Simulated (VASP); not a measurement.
A run of VASP 6.6.1 is set up as follows.

INCAR

```
SYSTEM = Cd7S
PREC = Accurate
ENCUT = 500
EDIFF = 1E-6
ISMEAR = 0
SIGMA = 0.2
LREAL = .FALSE.
LASPH = .TRUE.
NELM = 120
ALGO = Normal
ISIF = 2
LWAVE = .FALSE.
LCHARG = .TRUE.
GGA = PE
LELF = .TRUE.
LVHAR = .TRUE.
NBANDS = 55
GGA_COMPAT = .FALSE.
```

Contents of KPOINTS:

```
Automatic mesh
0
G
  3 3 3
  0 0 0
```

Contents of POSCAR:

```
Cd7S
1.0
    5.8996435912      0.0000000000      0.0000000000
    0.0000000000      5.8996435912      0.0000000000
    0.0000000000      0.0000000000      5.8996435912
Cd S
7 1
Direct
    0.5000000000      0.0000000000      0.0000000000
    0.0000000000      0.5000000000      0.0000000000
    0.0000000000      0.0000000000      0.5000000000
    0.0000000000      0.5000000000      0.5000000000
    0.5000000000      0.0000000000      0.5000000000
    0.5000000000      0.5000000000      0.0000000000
    0.5000000000      0.5000000000      0.5000000000
    0.0000000000      0.0000000000      0.0000000000
```

Potentials or basis: VASP PAW PBE potentials, release 64 (Cd, S).

The run is started by

```sh
$ cat potpaw_PBE.64/Cd/POTCAR potpaw_PBE.64/S/POTCAR > POTCAR
$ mpirun -np 1 vasp_std > vasp.out
```

**Question.** What does it give for the band gap on the k mesh?

**Answer.** Zero (bands 45 and 46 overlap by 0.17 eV).

**Question.** Predict the pressure.

**Answer.** 0.1 GPa.

Caveat: semilocal functionals underestimate gaps, and a narrow one can read as zero.

Timing: the PBE single point behind this (8 atoms in its input) took 96 s of wall time on one MPI rank of Intel Xeon 8481C. The host was shared, so the time is rough.
